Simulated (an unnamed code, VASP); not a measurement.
**One calculation of CsBr, two programs**

The input INCAR:

```
PREC = Accurate
ENCUT = 500
EDIFF = 1E-6
ISMEAR = 0
SIGMA = 0.05
LREAL = False
LASPH = True
NELM = 120
ALGO = Normal
ISIF = 2
LWAVE = False
LCHARG = True
GGA = PS
LELF = True
LVHAR = True
NBANDS = 15
GGA_COMPAT = False
```

Contents of KPOINTS:

```
Automatic mesh
0
Gamma
  6 6 6
```

POSCAR

```
CsBr
1.0
    4.1342037484      0.0000000000      0.0000000000
    0.0000000000      4.1342037484      0.0000000000
    0.0000000000      0.0000000000      4.1342037484
Cs Br
1 1
Direct
    0.0731624373      0.0000000000      0.0000000000
    0.3783078845      0.5000000000      0.5000000000
```

Input for the unnamed code:

```yaml
crystal:
  lattice:
    - [4.1342037484, 0.0, 0.0]
    - [0.0, 4.1342037484, 0.0]
    - [0.0, 0.0, 4.1342037484]
  atoms:
    - { symbol: Cs, position: [0.0731624373, 0.0, 0.0] }
    - { symbol: Br, position: [0.3783078845, 0.5, 0.5] }
basis:
  ecutwfc: 420
kpoints:
  mp_grid: { grid: [6, 6, 6] }
hamiltonian:
  xc: pbesol
scf:
  occupations: { method: gaussian, width: 0.05 }
output:
  forces: true
  stress: true
  eigenvalues: true
```

Change from the starting cell: mode 4 frozen in at -0.516 Å, equal normal strain along x, y and z -0.0250.

Alike in both runs: task single point; functional PBEsol; k mesh 6 × 6 × 6; occupations gaussian, width 0.05 eV; no spin polarisation.

|  | VASP | unnamed code |
| --- | --- | --- |
| version | VASP 6.6.1 | unnamed code |
| potentials or method | VASP PAW PBE potentials, release 64 (Cs_sv, Br), cutoff 500 eV | scalar-relativistic, plane waves, PAW |
| valence electrons in the cell | 16 | 16 |

The unnamed code gave:

| Quantity | Value |
| --- | --- |
| gap on the k mesh at the Fermi level (eV) | 4.41 |
| least direct gap on the mesh (eV) | 4.43 |
| pressure (GPa) | 5.8 |
| traceless stress, the component that is largest in VASP (GPa) | -2.81 |
| rms of the force components (eV/Å) | 0.659 |

Estimate VASP's values.

gap on the k mesh at the Fermi level (eV): 4.39; least direct gap on the mesh (eV): 4.40; pressure (GPa): 5.9; traceless stress, the component that is largest in VASP (GPa): -2.87; rms of the force components (eV/Å): 0.673.

VASP's potentials were made for PBE, not for PBEsol. Atom by atom the forces differ by 0.014 eV/Å (rms over components). With one functional, cell and mesh, what is left measures potentials, basis and numerics.

Spin-orbit coupling is off throughout.

Time and hardware:

- unnamed code: 3.2 s of wall time on 1 thread of an Arm Neoverse V2, started by `dft run input.yaml --threads 1 --pin off --max-ram 2048MiB --backend cpu --events-out ev --progress --plain --runs-dir out`.

Each run was timed once on a host shared with other jobs, which can slow it. A time includes anything else that the run computed. The unnamed code was a development build.
